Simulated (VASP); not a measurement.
Here is a VASP 6.6.1 calculation.

The input POSCAR:

```
Sb
1.0
   -1.8646771438      1.8646771438      1.8646771438
    1.8646771438     -1.8646771438      1.8646771438
    1.8646771438      1.8646771438     -1.8646771438
Sb
1
Direct
    0.0000000000      0.0000000000      0.0000000000
```

Contents of INCAR.step1:

```
SYSTEM = Sb
PREC = Accurate ; ENCUT = 550
ISMEAR = 0 ; SIGMA = 0.1
LREAL = .False. ; LASPH = .True.
NELM = 120 ; NBANDS = 8
GGA = PE ; ALGO = Normal
EDIFF = 1E-5 ; LWAVE = .True.
LCHARG = .False. ; GGA_COMPAT = .False.
```

The input INCAR.step2:

```
SYSTEM = Sb
PREC = Accurate ; ENCUT = 550
EDIFF = 1E-6 ; ISMEAR = 0
SIGMA = 0.1 ; LREAL = .False.
LASPH = .True. ; NELM = 120
ALGO = Normal ; ISIF = 2
LWAVE = .False. ; LCHARG = .False.
METAGGA = R2SCAN ; LMIXTAU = .True.
NBANDS = 8 ; ISTART = 1
GGA_COMPAT = .False.
```

Contents of KPOINTS:

```
Automatic mesh
0
Gamma
  16 16 16
  0 0 0
```

Potentials or basis: VASP PAW PBE potentials, release 64 (Sb).

Launch:

```console
$ cat potpaw_PBE.64/Sb/POTCAR > POTCAR
$ cp INCAR.step1 INCAR
$ mpirun -np 1 vasp_std > vasp.out
$ cp INCAR.step2 INCAR
$ mpirun -np 1 vasp_std > vasp.out
```

Task: What does it give for the band gap on the k mesh?

Result: Zero (an odd number of electrons rules out a gap without spin polarisation).

Task: What does it give for the pressure?

Result: 2.6 GPa.

Caveat: the PAW data sets were made with another functional, which shifts forces and pressure a little; spin-orbit coupling is left out, which moves the levels of the heavy elements; an odd number of electrons without spin polarisation forces a metal; a magnetic or distorted state may lie lower.

The r2SCAN single point behind this took 2.6 min of wall time on one MPI rank of AMD EPYC (Zen 4). The host was shared with other jobs, which can slow a run.
